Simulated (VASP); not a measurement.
# HfZr2Te6 (R-3) in VASP: single point with PBE

Aim: the single point of HfZr2Te6 with PBE.

All numbers are computed with VASP 6.6.1; they aren't measurements. Logs are shortened: lines on timing, memory, paths and dates and some standing lists are left out, and cuts for length are marked.

### 1 The cell of the first run

Symmetry: R-3, No. 148, trigonal system. Conventional cell: a = 6.894 Å, b = 6.894 Å, c = 21.310 Å, α = 90.00°, β = 90.00°, γ = 120.00°. Zr (site symmetry 3) has 6 Te at 2.92 Å within 3.8 Å. Within 3.8 Å of Hf (site symmetry -3) lie 6 Te at 2.90 Å. Within 3.8 Å of Te (site symmetry 1) lie 1 Hf at 2.90 Å and 2 Zr at 2.92 Å.

### 2 Single point, PBE

File INCAR:

```
PREC = Accurate
ENCUT = 520
EDIFF = 1E-6
ISMEAR = 0
SIGMA = 0.1
LREAL = F
LASPH = T
NELM = 60
ALGO = Normal
ISIF = 2
LWAVE = F
LCHARG = F
GGA = PE
NBANDS = 45
```

File KPOINTS:

```
Automatic mesh
0
Gamma
  6 6 6
```

File POSCAR:

```
HfZr2Te6
1.0
    3.4468150276      1.9900195840      7.1034950000
   -3.4468150276      1.9900195840      7.1034950000
    0.0000000000     -3.9800391681      7.1034950000
Zr Hf Te
2 1 6
Direct
    0.6666880000      0.6666880000      0.6666880000
    0.3333120000      0.3333120000      0.3333120000
    0.0000000000      0.0000000000      0.0000000000
    0.4150610000      0.0838850000      0.7526080000
    0.7526080000      0.4150610000      0.0838850000
    0.0838850000      0.7526080000      0.4150610000
    0.2473920000      0.5849390000      0.9161150000
    0.5849390000      0.9161150000      0.2473920000
    0.9161150000      0.2473920000      0.5849390000
```

Potentials or basis: VASP PAW PBE potentials, release 64 (Zr_sv, Hf_pv, Te).

Run with:

```sh
> cat potpaw_PBE.64/Zr_sv/POTCAR potpaw_PBE.64/Hf_pv/POTCAR potpaw_PBE.64/Te/POTCAR > POTCAR
> mpirun -np 1 vasp_std > vasp.out
```

OUTCAR:

```text
PREC = Accurate
   ENCUT = 520
   EDIFF = 1E-6
   ISMEAR = 0
   LREAL = F
   LASPH = T
   NELM = 60
   ISIF = 2
   GGA = PE

 ion  position               nearest neighbor table
   1  0.667  0.667  0.667-   6 2.92   4 2.92   5 2.92   7 2.92   9 2.92   8 2.92
   2  0.333  0.333  0.333-   9 2.92   8 2.92   7 2.92   5 2.92   6 2.92   4 2.92
   3  0.000  0.000  0.000-   4 2.90   8 2.90   7 2.90   5 2.90   6 2.90   9 2.90
   4  0.415  0.084  0.753-   3 2.90   1 2.92   2 2.92
   5  0.753  0.415  0.084-   3 2.90   1 2.92   2 2.92
   6  0.084  0.753  0.415-   3 2.90   1 2.92   2 2.92
   7  0.247  0.585  0.916-   3 2.90   2 2.92   1 2.92
   8  0.585  0.916  0.247-   3 2.90   2 2.92   1 2.92
   9  0.916  0.247  0.585-   3 2.90   2 2.92   1 2.92

  LATTYP: Found a trigonal (rhomboedric) cell.
 ALAT       =     8.1425028704
 COS(alpha) =     0.6416147638

  Lattice vectors:

 A1 = (   3.4468150276,   1.9900195840,   7.1034950000)
 A2 = (  -3.4468150276,   1.9900195840,   7.1034950000)
 A3 = (   0.0000000000,  -3.9800391681,   7.1034950000)

Analysis of symmetry for initial positions (statically):
=====================================================================
 Subroutine PRICEL returns:
 Original cell was already a primitive cell.

 Routine SETGRP: Setting up the symmetry group for a
 trigonal (rhombohedral) supercell.

 Subroutine GETGRP returns: Found  6 space group operations
 (whereof  6 operations were pure point group operations)
 out of a pool of 12 trial point group operations.

The static configuration has the point symmetry S_6 .

Analysis of symmetry for dynamics (positions and initial velocities):
=====================================================================
 Subroutine PRICEL returns:
 Original cell was already a primitive cell.

 Routine SETGRP: Setting up the symmetry group for a
 trigonal (rhombohedral) supercell.

 Subroutine GETGRP returns: Found  6 space group operations
 (whereof  6 operations were pure point group operations)
 out of a pool of 12 trial point group operations.

The dynamic configuration has the point symmetry S_6 .

 Subroutine INISYM returns: Found  6 space group operations
 (whereof  6 operations are pure point group operations),
 and found     1 'primitive' translations

----------------------------------------------------------------------------------------

                                     Primitive cell

  volume of cell :     292.3470

  direct lattice vectors                    reciprocal lattice vectors
     3.446815028  1.990019584  7.103495000     0.145061454  0.083751270  0.046925258
    -3.446815028  1.990019584  7.103495000    -0.145061454  0.083751270  0.046925258
     0.000000000 -3.980039168  7.103495000     0.000000000 -0.167502539  0.046925258

  length of vectors
     8.142502870  8.142502870  8.142502870     0.173951374  0.173951374  0.173951374

  position of ions in fractional coordinates (direct lattice)
     0.666688000  0.666688000  0.666688000
     0.333312000  0.333312000  0.333312000
     0.000000000  0.000000000  0.000000000
     0.415061000  0.083885000  0.752608000
     0.752608000  0.415061000  0.083885000
     0.083885000  0.752608000  0.415061000
     0.247392000  0.584939000  0.916115000
     0.584939000  0.916115000  0.247392000
     0.916115000  0.247392000  0.584939000

  ion indices of the primitive-cell ions
   primitive index   ion index
                 1           1
                 2           2
                 3           3
                 4           4
                 5           5
                 6           6
                 7           7
                 8           8
                 9           9

----------------------------------------------------------------------------------------

 KPOINTS: Automatic mesh

Automatic generation of k-mesh.
 Grid dimensions read from file:
 generate k-points for:    6    6    6

 Generating k-lattice:

  Cartesian coordinates                     Fractional coordinates (reciprocal lattice)
     0.024176909  0.013958545  0.007820876     0.166666667 -0.000000000  0.000000000
    -0.024176909  0.013958545  0.007820876    -0.000000000  0.166666667  0.000000000
     0.000000000 -0.027917090  0.007820876     0.000000000  0.000000000  0.166666667

  Length of vectors
     0.028991896  0.028991896  0.028991896

  Shift w.r.t. Gamma in fractional coordinates (k-lattice)
     0.000000000  0.000000000  0.000000000

 Subroutine IBZKPT returns following result:
 ===========================================

 Found     40 irreducible k-points:

 Following reciprocal coordinates:
            Coordinates               Weight
  0.000000  0.000000  0.000000      1.000000
  0.166667 -0.000000  0.000000      6.000000
  0.333333  0.000000  0.000000      6.000000
  0.500000  0.000000  0.000000      3.000000
  0.166667  0.166667  0.000000      6.000000
  0.333333  0.166667  0.000000      6.000000
[... 16 lines left out ...]
  0.333333  0.333333  0.166667      6.000000
  0.500000  0.333333  0.166667      6.000000
 [... further k-points ...]
   k-points           NKPTS =     40   k-points in BZ     NKDIM =     40   number of bands    NBANDS=     45
   number of dos      NEDOS =    301   number of ions     NIONS =      9
   total plane-waves  NPLWV = 262144
   dimension x,y,z NGX =    64 NGY =   64 NGZ =   64
   dimension x,y,z NGXF=   128 NGYF=  128 NGZF=  128
   ions per type =               2   1   6
   NGX,Y,Z   is equivalent  to a cutoff of  13.07, 13.07, 13.07 a.u.
   NGXF,Y,Z  is equivalent  to a cutoff of  26.13, 26.13, 26.13 a.u.
 SYSTEM =  unknown system
   PREC   = accura    normal or accurate (medium, high low for compatibility)
   ISTART =      0    job   : 0-new  1-cont  2-samecut
   ICHARG =      2    charge: 1-file 2-atom 10-const
   ISPIN  =      1    spin polarized calculation?
   LNONCOLLINEAR =      F non collinear calculations
   LSORBIT =      F    spin-orbit coupling
   LASPH  =      T    aspherical Exc in radial PAW
   ENCUT  =  520.0 eV  38.22 Ry    6.18 a.u.  15.14 15.14 15.14*2*pi/ulx,y,z
   NELM   =     60;   NELMIN=  2; NELMDL= -5     # of ELM steps
   EDIFF  = 0.1E-05   stopping-criterion for ELM
   LREAL  =      F    real-space projection
   EDIFFG = 0.1E-04   stopping-criterion for IOM
   NSW    =      0    number of steps for IOM
   IBRION =     -1    ionic relax: 0-MD 1-quasi-New 2-CG
   NFREE  =      0    steps in history (QN), initial steepest desc. (CG)
   ISIF   =      2    stress and relaxation
   ISYM   =      2    0-nonsym 1-usesym 2-fastsym
   POTIM  = 0.5000    time-step for ionic-motion
   TEBEG  =    0.0;   TEEND  =   0.0 temperature during run
   PSTRESS=    0.0 pullay stress
   NELECT =      70.0000    total number of electrons
   NUPDOWN=      -1.0000    fix difference up-down
   EMIN   =  10.00;   EMAX   =-10.00  energy-range for DOS
   EFERMI =   0.00;   METHOD = LEGACY
   ISMEAR =     0;   SIGMA  =   0.10  broadening in eV -4-tet -1-fermi 0-gaus
   EFERMI_NEDOS =   21; number of points for ismear=-14 and -15
   IALGO  =     38    algorithm
   IMIX   =      4    mixing-type and parameters
     AMIX     =   0.40;   BMIX     =  1.00
     AMIX_MAG =   1.60;   BMIX_MAG =  1.00
  volume/ion in A,a.u.               =      32.48       219.21
  Fermi-wavevector in a.u.,A,eV,Ry     =   1.016579  1.921056 14.060718  1.033434
  Thomas-Fermi vector in A             =   2.149931
   LORBIT       =      0    0 simple, 1 ext, 2 COOP (PROOUT), +10 PAW based schemes
   GGA     = PE    functional components
   LHFCALC =     F    Hartree Fock is set to
   AEXX    =    0.0000 exact exchange contribution
   IVDW    =     0    specifies the selected vdW correction
   LEPSILON=     F    determine dielectric tensor
   LRPA    =     F    only Hartree local field effects (RPA)
 non-spin polarized calculation
 Gauss-broadening in eV      SIGMA  =   0.10
  energy-cutoff  :      520.00
  volume of cell :      292.35
 maximum number of plane-waves:      7886
 NGX is ok and might be reduce to    64
   NGX = 31   NGY = 31   NGZ = 31

 number of electron      70.0000000 magnetization

 Free energy of the ion-electron system (eV)
  ---------------------------------------------------
  ext. energy  EPLUGINS =         0.00000000
  ---------------------------------------------------
  free energy    TOTEN  =       -53.65769984 eV

  energy without entropy =      -53.64847411  energy(sigma->0) =      -53.65308698

 E-fermi :   5.3400     XC(G=0):  -9.1592

 val. band max:        5.2893678754   @ k =  -0.3333   0.1667   0.1667
 cond. band min:       5.3672302792   @ k =  -0.3333   0.3333   0.0000
 fundamental gap:      0.0778624038
 Fermi energy:         5.3399775972

 k-point     1 :       0.0000    0.0000    0.0000
  band No.  band energies     occupation
      1     -44.3472      2.00000
      2     -44.3428      2.00000
      3     -26.2075      2.00000
      4     -26.2075      2.00000
      5     -26.1582      2.00000
      6     -22.3924      2.00000
[... 37 lines left out ...]
     44       7.2189      0.00000
     45       8.9696      0.00000

 k-point     2 :       0.1667   -0.0000    0.0000
  band No.  band energies     occupation
      1     -44.3470      2.00000
      2     -44.3430      2.00000
      3     -26.2075      2.00000
      4     -26.2075      2.00000
      5     -26.1582      2.00000
      6     -22.3934      2.00000
[... 37 lines left out ...]
     44       7.5703      0.00000
     45       8.4721      0.00000

 k-point     3 :       0.3333    0.0000    0.0000
  band No.  band energies     occupation
      1     -44.3463      2.00000
      2     -44.3437      2.00000
      3     -26.2076      2.00000
      4     -26.2075      2.00000
      5     -26.1582      2.00000
      6     -22.3954      2.00000
[... 997 lines left out ...]
     44       7.6073      0.00000
     45       8.4301      0.00000

 k-point    24 :       0.5000    0.3333    0.1667
  band No.  band energies     occupation
      1     -44.3465      2.00000
      2     -44.3435      2.00000
      3     -26.2076      2.00000
      4     -26.2075      2.00000
      5     -26.1582      2.00000
      6     -22.3954      2.00000
[... 37 lines left out ...]
     44       7.7280      0.00000
     45       8.4031      0.00000

 [... further k-points ...]

------------------------ aborting loop because EDIFF is reached ----------------------------------------

  FORCE on cell =-STRESS in cart. coord.  units (eV):
  Direction    XX          YY          ZZ          XY          YZ          ZX
  --------------------------------------------------------------------------------------
  -------------------------------------------------------------------------------------
  Total       -0.0797141     -0.0797141     -0.0714125      0.0000000      0.0000000     -0.0000000
  in kB       -0.4368649     -0.4368649     -0.3913685      0.0000002      0.0000000     -0.0000000
  external PRESSURE =      -0.4216994 kB  Pullay stress =       0.0000000 kB

 VOLUME and BASIS-vectors are now :
 -----------------------------------------------------------------------------
  energy-cutoff  :      520.00
  volume of cell :      292.35
      direct lattice vectors                 reciprocal lattice vectors
     3.446815028  1.990019584  7.103495000     0.145061454  0.083751270  0.046925258
    -3.446815028  1.990019584  7.103495000    -0.145061454  0.083751270  0.046925258
     0.000000000 -3.980039168  7.103495000     0.000000000 -0.167502539  0.046925258

 POSITION                                       TOTAL-FORCE (eV/Angst)
 -----------------------------------------------------------------------------------
      0.00000     -0.00000     14.20744         0.000000      0.000000     -0.000001
      0.00000     -0.00000      7.10304         0.000000     -0.000000      0.000001
      0.00000      0.00000      0.00000         0.000000      0.000000      0.000000
      1.14150     -2.00250      8.89041        -0.008630     -0.014829     -0.002004
      1.16346      1.98982      8.89041         0.017157     -0.000059     -0.002004
     -2.30496      0.01268      8.89041        -0.008527      0.014888     -0.002004
     -1.16346     -1.98982     12.42008        -0.017157      0.000059      0.002004
     -1.14150      2.00250     12.42008         0.008630      0.014829      0.002004
      2.30496     -0.01268     12.42008         0.008527     -0.014888      0.002004
 -----------------------------------------------------------------------------------
    total drift:                                0.000000      0.000000      0.000000

  FREE ENERGIE OF THE ION-ELECTRON SYSTEM (eV)
  ---------------------------------------------------
  free  energy   TOTEN  =       -53.6576998383 eV

  energy  without entropy=      -53.6484741129  energy(sigma->0) =      -53.65308698
```

It took 22 min on 1 thread of Intel Xeon Platinum 8375C at 2.90GHz (Ice Lake), shared host; peak memory 0.84 GiB.

What came out:

```
Free energy            : -53.6577 eV
Pressure               : 0.0 GPa
Largest force          : 0.017 eV/Å
Band gap on the k mesh : zero (bands 35 and 36 overlap by 0.60 eV)
```

Forces in eV/Å, atoms in the order of the input:
```
Zr   0.000  0.000  0.000
Zr   0.000  0.000  0.000
Hf   0.000  0.000  0.000
Te  -0.009 -0.015 -0.002
Te   0.017  0.000 -0.002
Te  -0.009  0.015 -0.002
Te  -0.017  0.000  0.002
Te   0.009  0.015  0.002
Te   0.009 -0.015  0.002
```

Caveat: spin-orbit coupling is left out, which moves the levels of the heavy elements.

The gap in the log of VASP goes by the Fermi energy; the results here count the filled bands.